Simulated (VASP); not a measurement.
Wanted: the native input for a VASP 6.6.1 run.

* Task: single point
* Functional: LDA
* Potentials or basis: VASP PAW LDA potentials, release 64 (Si, O)
* Cutoff: 520 eV
* k mesh: 6 × 6 × 4
* Occupations: gaussian, width 0.02 eV
* Spin: no spin polarisation
* Dipole correction: no
* Further INCAR settings: ALGO = Normal; EDIFF = 1e-06; NBANDS = 44

The structure of SiO2 lies in POSCAR:

```
SiO2
1.0
    5.0225709136      0.0000000000      0.0000000000
    0.0000000000      5.0225709136      0.0000000000
    0.0000000000      0.0000000000      6.9814752993
Si O
4 8
Direct
    0.2039021899      0.2039021899      0.0000000000
    0.2960978101      0.7039021899      0.7500000000
    0.7039021899      0.2960978101      0.2500000000
    0.7960978101      0.7960978101      0.5000000000
    0.5966851097      0.7405697077      0.6756300112
    0.4033148903      0.2594302923      0.1756300112
    0.7405697077      0.5966851097      0.3243699888
    0.2405697077      0.9033148903      0.9256300112
    0.2594302923      0.4033148903      0.8243699888
    0.0966851097      0.7594302923      0.5743699888
    0.9033148903      0.2405697077      0.0743699888
    0.7594302923      0.0966851097      0.4256300112
```

The input as run:

INCAR

```
PREC     = Accurate       # precision mode
ENCUT    = 520            # plane-wave cutoff, eV
EDIFF    = 1E-6           # SCF threshold, eV
ISMEAR   = 0              # smearing method
SIGMA    = 0.02           # smearing width, eV
LREAL    = F              # projectors in reciprocal space
LASPH    = T              # aspherical terms in the spheres
NELM     = 60             # most SCF steps
ALGO     = Normal         # electronic algorithm
ISIF     = 2              # what is computed and relaxed
LWAVE    = F              # write WAVECAR
LCHARG   = T              # write CHGCAR
GGA      = CA             # functional
LELF     = T              # ELF
LVHAR    = T            
NBANDS   = 44             # bands
```

KPOINTS

```
Automatic mesh
0
Gamma
  6 6 4
```

Potentials or basis: VASP PAW LDA potentials, release 64 (Si, O).

Command:

```console
$ cat potpaw_LDA.64/Si/POTCAR potpaw_LDA.64/O/POTCAR > POTCAR
$ mpirun -np 1 vasp_std > vasp.out
```

Results of the run:

```yaml
Pressure: 0.0 GPa
Largest_force: 0.023 eV/Å
Band_gap_on_the_k_mesh: 5.47 eV
```

Wall time 2.5 min on 1 thread of Intel(R) Xeon(R) Platinum 8488C (Sapphire Rapids), with other jobs on the host, peak memory 0.31 GiB.
